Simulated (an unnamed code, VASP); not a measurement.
# W3N4: VASP beside the unnamed code

INCAR

```
SYSTEM = W3N4
PREC = Accurate
ENCUT = 600
EDIFF = 1E-6
ISMEAR = 0
SIGMA = 0.15
LREAL = .FALSE.
LASPH = .TRUE.
NELM = 120
ALGO = Normal
ISIF = 2
LWAVE = .FALSE.
LCHARG = .FALSE.
GGA = PS
NBANDS = 40
GGA_COMPAT = .FALSE.
```

File KPOINTS:

```
Automatic mesh
0
G
  10 10 10
  0 0 0
```

POSCAR

```
W3N4
1.0
    4.1802152799      0.0000000000      0.0000000000
    0.0000000000      4.1802152799      0.0000000000
    0.0000000000      0.0000000000      4.0339077451
W N
3 4
Direct
    0.5000000000      0.5000000000      0.0000000000
    0.0000000000      0.5000000000      0.5000000000
    0.5000000000      0.0000000000      0.5000000000
    0.5000000000      0.5000000000      0.5000000000
    0.5000000000      0.0000000000      0.0000000000
    0.0000000000      0.5000000000      0.0000000000
    0.0000000000      0.0000000000      0.5000000000
```

Input for the unnamed code:

```yaml
crystal:
  lattice:
    - [4.1802152799, 0.0, 0.0]
    - [0.0, 4.1802152799, 0.0]
    - [0.0, 0.0, 4.0339077451]
  atoms:
    - { symbol: W, position: [0.5, 0.5, 0.0] }
    - { symbol: W, position: [0.0, 0.5, 0.5] }
    - { symbol: W, position: [0.5, 0.0, 0.5] }
    - { symbol: "N", position: [0.5, 0.5, 0.5] }
    - { symbol: "N", position: [0.5, 0.0, 0.0] }
    - { symbol: "N", position: [0.0, 0.5, 0.0] }
    - { symbol: "N", position: [0.0, 0.0, 0.5] }
basis:
  ecutwfc: 520.0
kpoints:
  mp_grid: { grid: [10, 10, 10] }
hamiltonian:
  xc: pbesol
  pseudopotentials: { kind: paw, paw: { folder: soft_1 } }
scf:
  occupations: { method: gaussian, width: 0.15 }
output:
  forces: true
  stress: true
  eigenvalues: true
```

Change from the starting cell: engineering shear strain xz +0.0000, normal strain along z -0.0350.

Alike in both runs: task single point; functional PBEsol; k mesh 10 × 10 × 10; occupations gaussian, width 0.15 eV; no spin polarisation.

|  | VASP | unnamed code |
| --- | --- | --- |
| version | VASP 6.6.1 | unnamed code |
| potentials or method | VASP PAW PBE potentials, release 64 (W_sv, N) | scalar-relativistic, plane waves, PAW |
| plane-wave cutoff (eV) | 600 | 520 |
| valence electrons in the cell | 62 | 62 |

```csv
,VASP,unnamed code,unnamed code less VASP
gap on the k mesh at the Fermi level (eV),none,none,-
pressure (GPa),17.1,15.4,-1.63
"traceless stress, the component that is largest in VASP (GPa)",20.23,19.98,-0.248
```

VASP's potentials were made for PBE, not for PBEsol, and the unnamed code warns of the same on its side. A gap of «none» marks a metal or a gap that the smearing closes. The functional is the same, so the differences come from potentials, cutoffs and numerics.

Spin-orbit coupling is off throughout.

Time and hardware:

- unnamed code: 13 s of wall time on 4 threads of an Arm Neoverse N1, started by `dft run input.yaml --threads 4 --pin off --max-ram 8192MiB --backend cpu --events-out ev --progress --plain --runs-dir out`.

Each time is that of a single run on a shared host, so it is rough. A run may also have computed things that aren't shown. The unnamed code was a development build.
